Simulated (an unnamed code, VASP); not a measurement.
**One calculation of ZnCu4, two programs**

File INCAR:

```
SYSTEM = ZnCu4
PREC = Accurate
ENCUT = 520
EDIFF = 1E-6
ISMEAR = -1
SIGMA = 0.1
LREAL = .FALSE.
LASPH = .TRUE.
NELM = 80
ALGO = Normal
ISIF = 2
LWAVE = .FALSE.
LCHARG = .FALSE.
LDIPOL = .TRUE.
IDIPOL = 3
DIPOL = 0.5 0.5 0.500
GGA = CA
NBANDS = 36
```

Contents of KPOINTS:

```
Automatic mesh
0
G
  13 13 1
  0 0 0
```

File POSCAR:

```
ZnCu4
1.0
    2.4876687211      0.0000000000      0.0000000000
    0.0000000000      2.4876687211      0.0000000000
    0.0000000000      0.0000000000     23.0362000000
Zn Cu
1 4
Direct
    0.0000000000      0.0000000000      0.3493743142
    0.5000000000      0.5000000000      0.4233152411
    0.0000000000      0.0000000000      0.4999999994
    0.5000000000      0.5000000000      0.5766847585
    0.0000000000      0.0000000000      0.6506256868
```

Input for the unnamed code:

```yaml
crystal:
  lattice:
    - [2.4876687211, 0.0, 0.0]
    - [0.0, 2.4876687211, 0.0]
    - [0.0, 0.0, 23.0362]
  atoms:
    - { symbol: Zn, position: [0.0, 0.0, 0.3493743142] }
    - { symbol: Cu, position: [0.5, 0.5, 0.4233152411] }
    - { symbol: Cu, position: [0.0, 0.0, 0.4999999994] }
    - { symbol: Cu, position: [0.5, 0.5, 0.5766847585] }
    - { symbol: Cu, position: [0.0, 0.0, 0.6506256868] }
kpoints:
  mp_grid: { grid: [13, 13, 1] }
scf:
  occupations: { method: fermi_dirac, width: 0.1 }
hamiltonian:
  xc: lda
  pseudopotentials: { kind: all_electron, lapw: { basis_error: 0.001 } }
output:
  forces: true
  stress: true
  eigenvalues: true
efield:
  axis: 3
  amplitude: 0
  dipole_correction: true
```

Alike in both runs: task single point; functional LDA; k mesh 13 × 13 × 1; occupations fermi-dirac, width 0.1 eV; no spin polarisation.

|  | VASP | unnamed code |
| --- | --- | --- |
| version | VASP 6.6.1 | unnamed code |
| potentials or method | VASP PAW LDA potentials, release 64 (Zn, Cu), cutoff 520 eV | all-electron LAPW, scalar-relativistic |

The unnamed code gave:

| Item | Value |
| --- | --- |
| rms of the force components (eV/Å) | 0.216 |

**Question.** What did VASP give for the same quantities?

**Answer.** rms of the force components (eV/Å): 0.233.

LDA's correlation is that of Perdew and Zunger in VASP and of Perdew and Wang (1992) in the unnamed code. Atom by atom the forces differ by 0.020 eV/Å (rms over components). The unnamed code ran all-electron here, and VASP with PAW potentials.

Cost of the runs:

- unnamed code: 68 s of wall time on 2 threads of an Intel Xeon Platinum 8488C (Sapphire Rapids), started by `dft run input.yaml --threads 2 --pin off --max-ram 4096MiB --backend cpu --events-out ev --progress --plain --runs-dir out`.

Each time is that of a single run on a shared host, so it is rough. A run may also have computed things that aren't shown. The unnamed code was a development build.
